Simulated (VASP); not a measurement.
# BaF2: single point with PBE

The system is BaF2.

```xyz
3
Lattice="0.0000 3.0972 3.0972 3.0972 0.0000 3.0972 3.0972 3.0972 0.0000" Properties=species:S:1:pos:R:3 pbc="T T T"
Ba    0.0000    0.0000    0.0000
F     1.5486    1.5486    1.5486
F     4.6457    4.6457    4.6457
```

```
Program             : VASP 6.6.1
Task                : single point
Functional          : PBE
Potentials or basis : VASP PAW PBE potentials, release 64 (Ba_sv, F)
Cutoff              : 600 eV
k mesh              : 2 × 2 × 2
Occupations         : gaussian, width 0.01 eV
Spin                : no spin polarisation
```

```json
{
  "Pressure": "3.0 GPa",
  "Band gap on the k mesh": "6.83 eV"
}
```

Levels at points of the mesh, in eV from the valence-band top:
```
           k point  band 9  band 10  band 11  band 12  band 13  band 14  band 15  band 16
(0.00, 0.00, 0.00)   -1.43     0.00     0.00     0.00     6.83     9.24     9.24    11.46
(0.50, 0.00, 0.00)   -0.59    -0.28    -0.09    -0.09     9.17     9.23     9.23     9.85
(0.50, 0.50, 0.00)   -0.28    -0.25    -0.25    -0.05     7.30     9.06    10.72    12.01
```

Wall time 8 s on 1 thread of Intel(R) Xeon(R) Platinum 8488C (Sapphire Rapids), on a shared host, peak memory 0.2 GiB.

Caveat: the k points lie up to 0.88 Å⁻¹ apart; spin-orbit coupling is left out, which moves the levels of the heavy elements. A k mesh can miss the band edges.
